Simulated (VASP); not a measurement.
Here is a VASP 6.6.1 calculation.

The input INCAR:

```
SYSTEM = As
PREC     = Accurate       ! precision mode
ENCUT    = 400            ! plane-wave cutoff, eV
EDIFF    = 1E-6           ! SCF threshold, eV
ISMEAR   = 0              ! smearing method
SIGMA    = 0.03           ! smearing width, eV
LREAL    = .False.        ! projectors in reciprocal space
LASPH    = .True.         ! aspherical terms in the spheres
NELM     = 120            ! most SCF steps
ALGO     = Normal         ! electronic algorithm
ISIF     = 2              ! what is computed and relaxed
LWAVE    = .False.        ! write WAVECAR
LCHARG   = .False.        ! write CHGCAR
LDIPOL   = .True.       
IDIPOL   = 3            
DIPOL    = 0.5 0.5 0.289
GGA      = PS             ! functional
NBANDS   = 12             ! bands
GGA_COMPAT= .False.      
NELMDL   = -8
```

KPOINTS

```
regular mesh
0
Gamma
  12 12 1
  0 0 0
```

POSCAR

```
As
1.0
    3.5441019943      0.0000000000      0.0000000000
   -1.7720509971      3.0692823606      0.0000000000
    0.0000000000      0.0000000000     26.6000000028
As
2
Direct
    0.3333333333      0.6666666667      0.2633536693
    0.6666666667      0.3333333333      0.3155936991
```

Potentials or basis: VASP PAW PBE potentials, release 64 (As).

Launch:

```sh
$ cat potpaw_PBE.64/As/POTCAR > POTCAR
$ mpirun -np 1 vasp_std > vasp.out
```

**Question.** Predict the largest force.

**Answer.** 0.114 eV/Å.

**Question.** What does it give for the band gap on the k mesh?

**Answer.** 1.49 eV (least direct gap 2.08 eV).

Forces on the atoms (eV/Å):
```
As   0.000  0.000 -0.114
As   0.000  0.000  0.114
```

Caveat: the PAW data sets were made with another functional, which shifts forces and pressure a little.

The PBEsol single point behind this (2 atoms in its input) needed 1.7 min of wall time on one MPI rank of Intel Xeon 8481C. The host was shared, so the time is rough.
